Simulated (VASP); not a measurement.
A run of VASP 6.6.1 is set up as follows.

The input INCAR:

```
SYSTEM = Ge2Sb2Te5
PREC = Accurate ; ENCUT = 500
EDIFF = 1E-6 ; ISMEAR = -1
SIGMA = 0.05 ; LREAL = .FALSE.
LASPH = .TRUE. ; NELM = 120
ALGO = Normal ; ISIF = 2
LWAVE = .FALSE. ; LCHARG = .TRUE.
GGA = PE ; LELF = .TRUE.
LVHAR = .TRUE. ; NBANDS = 44
GGA_COMPAT = .FALSE.
```

KPOINTS

```
Automatic mesh
0
G
  5 5 1
  0 0 0
```

Contents of POSCAR:

```
Ge2Sb2Te5
1.0
    4.3106119733      0.0000000000      0.0000000000
   -2.1553059866      3.7330994747      0.0000000000
    0.0000000000      0.0000000000     17.1013460000
Ge Sb Te
2 2 5
Direct
    0.3333333327      0.6666666673      0.8995887342
    0.6666666673      0.3333333327      0.1004112658
   -0.0000000045      0.0000000045      0.6848421525
    0.0000000045     -0.0000000045      0.3151578475
    0.0000000000      0.0000000000      0.0000000000
    0.6666666649      0.3333333351      0.8030295137
    0.3333333351      0.6666666649      0.1969704863
    0.3333333303      0.6666666697      0.5857575458
    0.6666666697      0.3333333303      0.4142424542
```

Potentials or basis: VASP PAW PBE potentials, release 64 (Ge_d, Sb, Te).

The run is started by

```sh
$ cat potpaw_PBE.64/Ge_d/POTCAR potpaw_PBE.64/Sb/POTCAR potpaw_PBE.64/Te/POTCAR > POTCAR
$ mpirun -np 1 vasp_std > vasp.out
```

Question: Estimate the band gap on the k mesh.

Answer: 0.37 eV.

Question: Estimate the pressure.

Answer: 0.1 GPa.

Question: What does it give for the largest force?

Answer: 0.013 eV/Å.

Forces in eV/Å, atoms in the order of the input:
```
Ge   0.000  0.000 -0.005
Ge   0.000  0.000  0.005
Sb   0.000  0.000  0.013
Sb   0.000  0.000 -0.013
Te   0.000  0.000  0.000
Te   0.000  0.000 -0.003
Te   0.000  0.000  0.003
Te   0.000  0.000 -0.006
Te   0.000  0.000  0.006
```

Caveat: spin-orbit coupling is left out, which moves the levels of the heavy elements; this functional lacks dispersion, which binds layers or chains, so the pressure and a relaxed spacing across them are unreliable. A k mesh can miss the band edges.

Run time: the PBE single point behind this (9 atoms in its input) took 92 s of wall time on one MPI rank of Intel Xeon 8481C. The host was shared with other jobs.
